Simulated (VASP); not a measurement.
A run of VASP 6.6.1 is set up as follows.

Contents of INCAR:

```
SYSTEM = C19O
ALGO     = Normal         ! electronic algorithm
EDIFF    = 1E-6           ! SCF threshold, eV
ENCUT    = 1000           ! plane-wave cutoff, eV
GGA      = PS             ! functional
GGA_COMPAT= .FALSE.      
ISIF     = 2              ! what is computed and relaxed
ISMEAR   = -1             ! smearing method
LASPH    = .TRUE.         ! aspherical terms in the spheres
LCHARG   = .FALSE.        ! write CHGCAR
LREAL    = Auto         
LWAVE    = .FALSE.        ! write WAVECAR
NBANDS   = 57             ! bands
NELM     = 120            ! most SCF steps
NELMDL   = -8           
PREC     = Accurate       ! precision mode
SIGMA    = 0.02           ! smearing width, eV
```

Contents of KPOINTS:

```
k-points
0
G
  2 2 1
  0 0 0
```

POSCAR

```
C19O
1.0
    7.3980000000      0.0000000000      0.0000000000
   -3.6990000000      6.4068560000      0.0000000000
    0.0000000000      0.0000000000     11.0000000000
C O
19 1
Direct
    0.0149242921      0.0097350401      0.0739460909
    0.2350442536      0.1197876150      0.0739093636
    0.0125862130      0.3422132478      0.0739993636
    0.2373226307      0.4545582108      0.0739840000
    0.0140474913      0.6778224764      0.0740200909
    0.2358721513      0.7887656598      0.0740264545
    0.3459519630      0.0088839206      0.0739290909
    0.5706772754      0.1212699333      0.0738683636
    0.3474160747      0.3445071967      0.0738272727
    0.5692199402      0.4553831083      0.0736823636
    0.3482375216      0.6764025912      0.0740111818
    0.5683707859      0.7864660919      0.0739124545
    0.6807282695      0.0112026866      0.0739326364
    0.9025481346      0.1220995134      0.0739495455
    0.6815693559      0.3430643673      0.0737608182
    0.9016562442      0.4530954028      0.0739477273
    0.6792667413      0.6755221282      0.0737846364
    0.9039965823      0.7878950299      0.0739296364
    0.6299149429      0.5462399967      0.3871462727
    0.6053956616      0.6646110042      0.4390993636
```

Potentials or basis: VASP PAW PBE potentials, release 64 (C_h, O_h).

Launch:

```sh
$ cat potpaw_PBE.64/C_h/POTCAR potpaw_PBE.64/O_h/POTCAR > POTCAR
$ mpirun -np 1 vasp_std > vasp.out
```

Predict the largest force.

0.081 eV/Å.

Predict the band gap on the k mesh.

0.21 eV.

Forces on the atoms (eV/Å):
```
C   -0.010  0.000  0.001
C    0.006  0.006  0.001
C    0.004  0.006 -0.001
C   -0.008  0.002 -0.001
C    0.004 -0.008 -0.001
C    0.004 -0.007 -0.001
C    0.003  0.008  0.000
C   -0.010  0.000  0.000
C    0.002 -0.009  0.002
C    0.004 -0.007  0.005
C   -0.008 -0.002 -0.001
C    0.003  0.008  0.000
C    0.006 -0.007  0.000
C    0.003 -0.007  0.000
C   -0.006 -0.002  0.001
C    0.004  0.009 -0.001
C    0.003  0.009  0.003
C   -0.006  0.002  0.001
C    0.047 -0.050 -0.042
O   -0.045  0.050  0.035
```

Caveat: the k points lie up to 0.49 Å⁻¹ apart; there is no dipole correction, which matters where the two faces differ; the PAW data sets were made with another functional, which shifts forces and pressure a little.

Time and hardware: the PBEsol single point behind this (20 atoms in its input) took 14 min on one MPI rank of Intel Xeon Platinum 8488C (Sapphire Rapids). The host was shared with other jobs.
